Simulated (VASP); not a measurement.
Input of a VASP 6.6.1 run:

Contents of INCAR:

```
PREC = Accurate ; ENCUT = 520
EDIFF = 1E-7 ; ISMEAR = 0
SIGMA = 0.05 ; LREAL = F
LASPH = T ; NELM = 80
ALGO = Normal ; ISIF = 2
LWAVE = F ; LCHARG = T
GGA = PS ; LELF = T
LVHAR = T ; NBANDS = 20
```

Contents of KPOINTS:

```
regular mesh
0
Gamma
  8 8 8
```

POSCAR

```
Te2Pb
1.0
    0.0000000000      3.7323724595      3.7323724595
    3.7323724595      0.0000000000      3.7323724595
    3.7323724595      3.7323724595      0.0000000000
Pb Te
1 2
Direct
    0.0000000000      0.0000000000      0.0000000000
    0.2473207390      0.2526792610      0.2526792610
    0.7500000000      0.7500000000      0.7500000000
```

Potentials or basis: VASP PAW PBE potentials, release 64 (Pb_d, Te).

Run with:

```console
$ cat potpaw_PBE.64/Pb_d/POTCAR potpaw_PBE.64/Te/POTCAR > POTCAR
$ mpirun -np 1 vasp_std > vasp.out
```

Question: Predict the pressure.

Answer: -0.1 GPa.

Question: Estimate the band gap on the k mesh.

Answer: Zero (bands 13 and 14 overlap by 2.01 eV).

Question: Estimate the largest force.

Answer: 0.038 eV/Å.

Forces in eV/Å, atoms in the order of the input:
```
Pb   0.027  0.000  0.000
Te  -0.038  0.000  0.000
Te   0.011  0.000  0.000
```

Caveat: the cell differs from its parent crystal (atom 2 (Te) moved 0.02 Å along x); the PAW data sets were made with another functional, which shifts forces and pressure a little; spin-orbit coupling is left out, which moves the levels of the heavy elements.

Time and hardware: the PBEsol single point behind this (3 atoms in its input) needed 2.5 min (wall time) on one MPI rank of Intel Xeon Platinum 8259CL (Skylake/Cascade Lake). The host was shared, so the time is rough.
